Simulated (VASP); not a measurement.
# Fe (Im-3m) in VASP: single point with HSE06

Aim: the single point of Fe with HSE06.

All numbers are computed with VASP 6.6.1; they aren't measurements. Logs are shortened: lines on timing, memory, paths and dates and some standing lists are left out, and cuts for length are marked.

## Step 1: The cell of the first run

The structure is cubic, space group Im-3m (No. 229). The conventional cell has a = 2.860 Å, b = 2.860 Å, c = 2.860 Å, α = 90.00°, β = 90.00°, γ = 90.00°. Fe (site symmetry m-3m) has 14 Fe at 2.48 to 2.86 Å within 3.3 Å.

## Step 2: Single point, HSE06, collinear spin, antiferromagnetic start

The input, POSCAR:

```
Fe
1.0
   -1.4302000000      1.4302000000      1.4302000000
    1.4302000000     -1.4302000000      1.4302000000
    2.8604000000      2.8604000000     -2.8604000000
Fe
2
Direct
    0.0000000000      0.0000000000      0.0000000000
    0.0000000000      0.0000000000      0.5000000000
```

The input, INCAR.step1:

```
SYSTEM = Fe
  PREC = Accurate
  ENCUT = 520
  EDIFF = 1E-5
  ISMEAR = -1
  SIGMA = 0.1
  LREAL = .FALSE.
  LASPH = .TRUE.
  NELM = 150
  ALGO = Normal
  ISIF = 2
  LWAVE = .TRUE.
  ISPIN = 2
  MAGMOM = 4 -4
  LORBIT = 11
  LMAXMIX = 4
  NBANDS = 19
  GGA = PE
```

The input, INCAR.step2:

```
SYSTEM = Fe
  PREC = Accurate
  ENCUT = 520
  EDIFF = 1E-7
  ISMEAR = -1
  SIGMA = 0.1
  LREAL = .FALSE.
  LASPH = .TRUE.
  NELM = 150
  ALGO = Normal
  ISIF = 2
  LWAVE = .FALSE.
  LCHARG = .TRUE.
  ISPIN = 2
  MAGMOM = 4 -4
  LORBIT = 11
  LMAXMIX = 4
  GGA = PE
  LHFCALC = .TRUE.
  HFSCREEN = 0.2079
  PRECFOCK = Normal
  LELF = .TRUE.
  LVHAR = .TRUE.
  NBANDS = 19
  ISTART = 1
```

The input, KPOINTS:

```
regular mesh
0
G
  6 6 3
  0 0 0
```

Potentials or basis: VASP PAW PBE potentials, release 64 (Fe).

Launch:

```sh
$ cat potpaw_PBE.64/Fe/POTCAR > POTCAR
$ cp INCAR.step1 INCAR
$ mpirun -np 1 vasp_std > vasp.out
$ cp INCAR.step2 INCAR
$ mpirun -np 1 vasp_std > vasp.out
```

OUTCAR:

```text
SYSTEM = Fe
   PREC = Accurate
   ENCUT = 520
   EDIFF = 1E-7
   ISMEAR = -1
   LREAL = .FALSE.
   LASPH = .TRUE.
   NELM = 150
   ISIF = 2
   ISPIN = 2
   LORBIT = 11
   GGA = PE
   LHFCALC = .TRUE.
   HFSCREEN = 0.2079
   PRECFOCK = Normal
   ISTART = 1

 ion  position               nearest neighbor table
   1  0.000  0.000  0.000-   2 2.48   2 2.48   2 2.48   2 2.48   2 2.86   2 2.86   2 2.86   2 2.86

   2  0.000  0.000  0.500-   1 2.48   1 2.48   1 2.48   1 2.48   1 2.86   1 2.86   1 2.86   1 2.86

  LATTYP: Found a base centered orthorhombic cell.
 ALAT       =     2.8604000000
 B/A-ratio  =     1.4142135624
 C/A-ratio  =     1.4142135624

  Lattice vectors:

 A1 = (  -1.4302000000,   1.4302000000,   1.4302000000)
 A2 = (   1.4302000000,  -1.4302000000,   1.4302000000)
 A3 = (   2.8604000000,   2.8604000000,   0.0000000000)

Analysis of symmetry for initial positions (statically):
=====================================================================
 Subroutine PRICEL returns following result:

  LATTYP: Found a body centered cubic cell.
 ALAT       =     2.8604000000

  Lattice vectors:

 A1 = (  -1.4302000000,   1.4302000000,   1.4302000000)
 A2 = (   1.4302000000,  -1.4302000000,   1.4302000000)
 A3 = (   1.4302000000,   1.4302000000,  -1.4302000000)

   2 primitive cells build up your supercell.

 Routine SETGRP: Setting up the symmetry group for a
 base centered orthorhombic supercell.

 Subroutine GETGRP returns: Found  8 space group operations
 (whereof  8 operations were pure point group operations)
 out of a pool of  8 trial point group operations.

The static configuration has the point symmetry D_2h.

Analysis of symmetry for dynamics (positions and initial velocities):
=====================================================================
 Subroutine PRICEL returns following result:

  LATTYP: Found a body centered cubic cell.
 ALAT       =     2.8604000000

  Lattice vectors:

 A1 = (  -1.4302000000,   1.4302000000,   1.4302000000)
 A2 = (   1.4302000000,  -1.4302000000,   1.4302000000)
 A3 = (   1.4302000000,   1.4302000000,  -1.4302000000)

   2 primitive cells build up your supercell.

 Routine SETGRP: Setting up the symmetry group for a
 base centered orthorhombic supercell.

 Subroutine GETGRP returns: Found  8 space group operations
 (whereof  8 operations were pure point group operations)
 out of a pool of  8 trial point group operations.

The dynamic configuration has the point symmetry D_2h.

Analysis of structural, dynamic, and magnetic symmetry:
=====================================================================
 Subroutine PRICEL returns following result:

  LATTYP: Found a body centered cubic cell.
 ALAT       =     2.8604000000

  Lattice vectors:

 A1 = (  -1.4302000000,   1.4302000000,   1.4302000000)
 A2 = (   1.4302000000,  -1.4302000000,   1.4302000000)
 A3 = (   1.4302000000,   1.4302000000,  -1.4302000000)

   2 primitive cells build up your supercell.

 Routine SETGRP: Setting up the symmetry group for a
 base centered orthorhombic supercell.

 Subroutine GETGRP returns: Found  8 space group operations
 (whereof  8 operations were pure point group operations)
 out of a pool of  8 trial point group operations.

The overall configuration has the point symmetry D_2h.

 Subroutine INISYM returns: Found  8 space group operations
 (whereof  8 operations are pure point group operations),
 and found     2 'primitive' translations

----------------------------------------------------------------------------------------

                                     Primitive cell

  volume of cell :      11.7017

  direct lattice vectors                    reciprocal lattice vectors
    -1.430200000  1.430200000  1.430200000     0.000000000  0.349601454  0.349601454
     1.430200000 -1.430200000  1.430200000     0.349601454  0.000000000  0.349601454
     1.430200000  1.430200000 -1.430200000     0.349601454  0.349601454  0.000000000

  length of vectors
     2.477179065  2.477179065  2.477179065     0.494411118  0.494411118  0.494411118

  position of ions in fractional coordinates (direct lattice)
     0.000000000  0.000000000  0.000000000

  ion indices of the primitive-cell ions
   primitive index   ion index
                 1           1

----------------------------------------------------------------------------------------

 KPOINTS: regular mesh

Automatic generation of k-mesh.
 Grid dimensions read from file:
 generate k-points for:    6    6    3

 Generating k-lattice:

  Cartesian coordinates                     Fractional coordinates (reciprocal lattice)
     0.000000000  0.058266909  0.058266909     0.166666667  0.000000000  0.000000000
     0.058266909  0.000000000  0.058266909     0.000000000  0.166666667  0.000000000
     0.058266909  0.058266909  0.000000000     0.000000000  0.000000000  0.333333333

  Length of vectors
     0.082401853  0.082401853  0.082401853

  Shift w.r.t. Gamma in fractional coordinates (k-lattice)
     0.000000000  0.000000000  0.000000000

 Subroutine IBZKPT returns following result:
 ===========================================

 Found     26 irreducible k-points:

 Following reciprocal coordinates:
            Coordinates               Weight
  0.000000  0.000000  0.000000      1.000000
  0.166667  0.000000  0.000000      8.000000
  0.333333  0.000000  0.000000      8.000000
  0.500000  0.000000  0.000000      2.000000
  0.166667  0.166667  0.000000      4.000000
  0.333333  0.166667  0.000000      4.000000
[... 16 lines left out ...]
 -0.166667  0.333333  0.333333      4.000000
  0.500000  0.500000  0.333333      2.000000
 [... further k-points ...]
   k-points           NKPTS =     26   k-points in BZ     NKDIM =    108   number of bands    NBANDS=     19
   number of dos      NEDOS =    301   number of ions     NIONS =      2
   total plane-waves  NPLWV =  12960
   dimension x,y,z NGX =    18 NGY =   18 NGZ =   40
   dimension x,y,z NGXF=    36 NGYF=   36 NGZF=   80
   ions per type =               2
   NGX,Y,Z   is equivalent  to a cutoff of  12.08, 12.08, 13.42 a.u.
   NGXF,Y,Z  is equivalent  to a cutoff of  24.16, 24.16, 26.84 a.u.
 SYSTEM =  Fe
   PREC   = accura    normal or accurate (medium, high low for compatibility)
   ISTART =      1    job   : 0-new  1-cont  2-samecut
   ICHARG =      0    charge: 1-file 2-atom 10-const
   ISPIN  =      2    spin polarized calculation?
   LNONCOLLINEAR =      F non collinear calculations
   LSORBIT =      F    spin-orbit coupling
   LASPH  =      T    aspherical Exc in radial PAW
   ENCUT  =  520.0 eV  38.22 Ry    6.18 a.u.   4.61  4.61  9.21*2*pi/ulx,y,z
   NELM   =    150;   NELMIN=  2; NELMDL=  0     # of ELM steps
   EDIFF  = 0.1E-06   stopping-criterion for ELM
   LREAL  =      F    real-space projection
   EDIFFG = 0.1E-05   stopping-criterion for IOM
   NSW    =      0    number of steps for IOM
   IBRION =     -1    ionic relax: 0-MD 1-quasi-New 2-CG
   NFREE  =      0    steps in history (QN), initial steepest desc. (CG)
   ISIF   =      2    stress and relaxation
   ISYM   =      3    0-nonsym 1-usesym 2-fastsym
   POTIM  = 0.5000    time-step for ionic-motion
   TEBEG  =    0.0;   TEEND  =   0.0 temperature during run
   PSTRESS=    0.0 pullay stress
   NELECT =      16.0000    total number of electrons
   NUPDOWN=      -1.0000    fix difference up-down
   EMIN   =  10.00;   EMAX   =-10.00  energy-range for DOS
   EFERMI =   0.00;   METHOD = LEGACY
   ISMEAR =    -1;   SIGMA  =   0.10  broadening in eV -4-tet -1-fermi 0-gaus
   EFERMI_NEDOS =   21; number of points for ismear=-14 and -15
   IALGO  =     38    algorithm
   IMIX   =      1    mixing-type and parameters
     AMIX     =   0.40;   BMIX     =  1.00
     AMIX_MAG =   1.60;   BMIX_MAG =  1.00
  volume/ion in A,a.u.               =      11.70        78.97
  Fermi-wavevector in a.u.,A,eV,Ry     =   1.442186  2.725337 28.298779  2.079902
  Thomas-Fermi vector in A             =   2.560735
   LORBIT       =     11    0 simple, 1 ext, 2 COOP (PROOUT), +10 PAW based schemes
   GGA     = PE    functional components
   LHFCALC =     T    Hartree Fock is set to
   PRECFOCK=normal    Normal, Fast or Accurate (Low or Medium for compatibility)
   ENCUT4O =  -1.0   cutoff for four orbital integrals eV
   NKREDX  =     1    reduce k-point grid by
   NKREDY  =     1    reduce k-point grid by
   NKREDZ  =     1    reduce k-point grid by
   AEXX    =    0.2500 exact exchange contribution
   HFSCREEN=    0.2079 screening length (either q_TF or 0.3 A-1)
   HFSCREENC=   0.2079 screening length for correlation (either q_TF or 0.3 A-1)
   ENCUTFOCK=  -1.0 apply spherical cutoff to Coloumb kernel
   IVDW    =     0    specifies the selected vdW correction
   LEPSILON=     F    determine dielectric tensor
   LRPA    =     F    only Hartree local field effects (RPA)
 spin polarized calculation
  energy-cutoff  :      520.00
  volume of cell :       23.40
 maximum number of plane-waves:       647
  NGX = 14; NGY = 14; NGZ = 28

 number of electron      16.0000001 magnetization       0.0000000

 number of electron      16.0000001 magnetization      -0.0000001

 Free energy of the ion-electron system (eV)
  ---------------------------------------------------
  ext. energy  EPLUGINS =         0.00000000
  ---------------------------------------------------
  free energy    TOTEN  =       -22.20277375 eV

  energy without entropy =      -22.17009072  energy(sigma->0) =      -22.18643224

 E-fermi :   6.4862     XC(G=0): -10.5388

 val. band max:        6.3277724361   @ k =  -0.3333   0.3333   0.0000
 cond. band min:       6.6331268776   @ k =  -0.1667   0.1667   0.3333
 fundamental gap:      0.3053544415
 Fermi energy:         6.4861500355

 spin component 1

 k-point     1 :       0.0000    0.0000    0.0000
  band No.  band energies     occupation
      1      -4.0556      1.00000
      2      -1.0154      1.00000
      3       0.4604      1.00000
      4       1.4033      1.00000
      5       1.7606      1.00000
      6       1.7831      1.00000
[... 11 lines left out ...]
     18      31.1807      0.00000
     19      31.2955      0.00000

 k-point     2 :       0.1667    0.0000    0.0000
  band No.  band energies     occupation
      1      -2.8510      1.00000
      2      -0.5842      1.00000
      3       0.5935      1.00000
      4       0.9217      1.00000
      5       1.6112      1.00000
      6       1.8605      1.00000
[... 476 lines left out ...]
 k-point    24 :       0.5000    0.5000    0.3333
  band No.  band energies     occupation
      1      -0.8632      1.00000
      2      -0.5969      1.00000
      3       0.8146      1.00000
      4       0.9160      1.00000
      5       3.6249      1.00000
      6       3.8862      1.00000
[... 11 lines left out ...]
     18      24.7370      0.00000
     19      26.2906      0.00000

 [... further k-points ...]

 spin component 2

 k-point     1 :       0.0000    0.0000    0.0000
  band No.  band energies     occupation
      1      -4.0556      1.00000
      2      -1.0154      1.00000
      3       0.4604      1.00000
      4       1.4033      1.00000
      5       1.7606      1.00000
      6       1.7831      1.00000
[... 11 lines left out ...]
     18      31.1807      0.00000
     19      31.2955      0.00000

 k-point     2 :       0.1667    0.0000    0.0000
  band No.  band energies     occupation
      1      -2.8510      1.00000
      2      -0.5842      1.00000
      3       0.5935      1.00000
      4       0.9217      1.00000
      5       1.6112      1.00000
      6       1.8605      1.00000
[... 476 lines left out ...]
 k-point    24 :       0.5000    0.5000    0.3333
  band No.  band energies     occupation
      1      -0.8632      1.00000
      2      -0.5969      1.00000
      3       0.8146      1.00000
      4       0.9160      1.00000
      5       3.6249      1.00000
      6       3.8862      1.00000
[... 11 lines left out ...]
     18      24.7370      0.00000
     19      26.2906      0.00000

 [... further k-points ...]

------------------------ aborting loop because EDIFF is reached ----------------------------------------

  FORCE on cell =-STRESS in cart. coord.  units (eV):
  Direction    XX          YY          ZZ          XY          YZ          ZX
  --------------------------------------------------------------------------------------
  -------------------------------------------------------------------------------------
  Total        2.6296927      2.6296927      2.2037806      2.1928747     -0.0000000     -0.0000000
  in kB      180.0260181    180.0260181    150.8685167    150.1219153     -0.0000000     -0.0000000
  external PRESSURE =     170.3068510 kB  Pullay stress =       0.0000000 kB

 VOLUME and BASIS-vectors are now :
 -----------------------------------------------------------------------------
  energy-cutoff  :      520.00
  volume of cell :       23.40
      direct lattice vectors                 reciprocal lattice vectors
    -1.430200000  1.430200000  1.430200000     0.000000000  0.349601454  0.349601454
     1.430200000 -1.430200000  1.430200000     0.349601454  0.000000000  0.349601454
     2.860400000  2.860400000 -2.860400000     0.174800727  0.174800727  0.000000000

 POSITION                                       TOTAL-FORCE (eV/Angst)
 -----------------------------------------------------------------------------------
      0.00000      0.00000      0.00000         0.000000     -0.000000     -0.000000
      1.43020      1.43020     -1.43020        -0.000000      0.000000      0.000000
 -----------------------------------------------------------------------------------
    total drift:                                0.000000      0.000007     -0.000001

  FREE ENERGIE OF THE ION-ELECTRON SYSTEM (eV)
  ---------------------------------------------------
  free  energy   TOTEN  =       -22.2027737512 eV

  energy  without entropy=      -22.1700907205  energy(sigma->0) =      -22.18643224

 total charge

# of ion       s       p       d       tot
------------------------------------------
    1        0.517   0.605   6.110   7.231
    2        0.517   0.605   6.110   7.231
--------------------------------------------------
tot          1.034   1.210  12.219  14.463

 magnetization (x)

# of ion       s       p       d       tot
------------------------------------------
    1        0.025   0.029   3.026   3.080
    2       -0.025  -0.029  -3.026  -3.080
--------------------------------------------------
tot          0.000   0.000   0.000   0.000
```

It took 56 min on 1 thread of Intel Xeon 6975P-C (Granite Rapids), shared host; peak memory 0.26 GiB.

What came out:

| Property | Result |
| --- | --- |
| Free energy | -22.2028 eV |
| Pressure | 17.0 GPa |
| Band gap on the k mesh | zero (filled and empty bands overlap) |
| Net moment | 0.00 μB per cell |
| Site moments | Fe +3.08, -3.08 μB |
| Valence electrons inside the program's atomic spheres | Fe 7.23 |

Caveat: the k points lie up to 0.52 Å⁻¹ apart, too coarse for converged energies and pressures of a metal; the antiferromagnetic order is the one typed at the start, and another may lie lower; the PAW data sets were made with another functional, which shifts forces and pressure a little.

The gap in the log of VASP goes by the Fermi energy; the results here count the filled bands.